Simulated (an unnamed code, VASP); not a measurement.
# Cd2I3 in VASP and in the unnamed code

The input INCAR:

```
SYSTEM = Cd2I3
PREC = Accurate
ENCUT = 600
EDIFF = 1E-7
ISMEAR = 0
SIGMA = 0.1
LREAL = .FALSE.
LASPH = .TRUE.
NELM = 60
ALGO = Normal
ISIF = 3
LWAVE = .FALSE.
LCHARG = .FALSE.
GGA = PE
IBRION = 2
NSW = 90
EDIFFG = -0.04
```

KPOINTS

```
regular mesh
0
G
  4 4 4
  0 0 0
```

File POSCAR:

```
Cd2I3
1.0
    5.9100997300      0.0000000000      0.0000000000
    0.0000000000      5.9100997300      0.0000000000
    0.0000000000      0.0000000000      6.1199913900
Cd I
2 3
Direct
    0.0000000000      0.5000000000      0.0000000000
    0.5000000000      0.0000000000      0.0000000000
    0.0000000000      0.0000000000      0.5000000000
    0.5000000000      0.5000000000      0.5000000000
    0.0000000000      0.0000000000      0.0000000000
```

Input for the unnamed code:

```yaml
crystal:
  lattice:
    - [5.91009973, 0.0, 0.0]
    - [0.0, 5.91009973, 0.0]
    - [0.0, 0.0, 6.11999139]
  atoms:
    - { symbol: Cd, position: [0.0, 0.5, 0.0] }
    - { symbol: Cd, position: [0.5, 0.0, 0.0] }
    - { symbol: I, position: [0.0, 0.0, 0.5] }
    - { symbol: I, position: [0.5, 0.5, 0.5] }
    - { symbol: I, position: [0.0, 0.0, 0.0] }
basis:
  ecutwfc: 420
kpoints:
  mp_grid: { grid: [4, 4, 4] }
hamiltonian:
  xc: pbe
scf:
  occupations: { method: gaussian, width: 0.1 }
  lower_state_search: "off"
output:
  forces: true
  stress: true
  eigenvalues: true
relax:
  adjacent_minimum: "off"
  f_tol: 0.04
  max_steps: 70
  cell: { stress_tol: 0.4 }
```

Alike in both runs: task relaxation of cell and atoms; functional PBE; k mesh 4 × 4 × 4; occupations gaussian, width 0.1 eV; no spin polarisation.

|  | VASP | unnamed code |
| --- | --- | --- |
| version | VASP 6.6.1 | unnamed code |
| potentials or method | VASP PAW PBE potentials, release 64 (Cd, I) | scalar-relativistic, plane waves, PAW |
| plane-wave cutoff (eV) | 600 | 420 |
| valence electrons in the cell | 45 | 91 |

The unnamed code gave:

```
gap on the k mesh at the Fermi level, each at its own relaxed structure (eV)  : none
relaxed volume (Å³/atom)                                                      : 45.66
relaxed length of the cell vector where the two differ most in proportion (Å) : 6.252
```

What did VASP give for the same quantities?

gap on the k mesh at the Fermi level, each at its own relaxed structure (eV): none; relaxed volume (Å³/atom): 46.77; relaxed length of the cell vector where the two differ most in proportion (Å): 6.341.

A gap of «none» marks a metal or a gap that the smearing closes. VASP's potentials hold 45 valence electrons a cell and the unnamed code's 91, so a difference there can come from the potentials and not from the codes.

Spin-orbit coupling is off throughout.

How long it took:

- unnamed code: 33 s of wall time on 1 thread of an AMD EPYC 9R14 (Zen 4), started by `dft run input.yaml --threads 1 --pin off --max-ram 2560MiB --backend cpu --events-out ev --progress --plain --runs-dir out`.

Each run was timed once on a shared host, so it is rough. The unnamed code's time covers its whole relaxation, of 5 steps. The unnamed code was a development build.
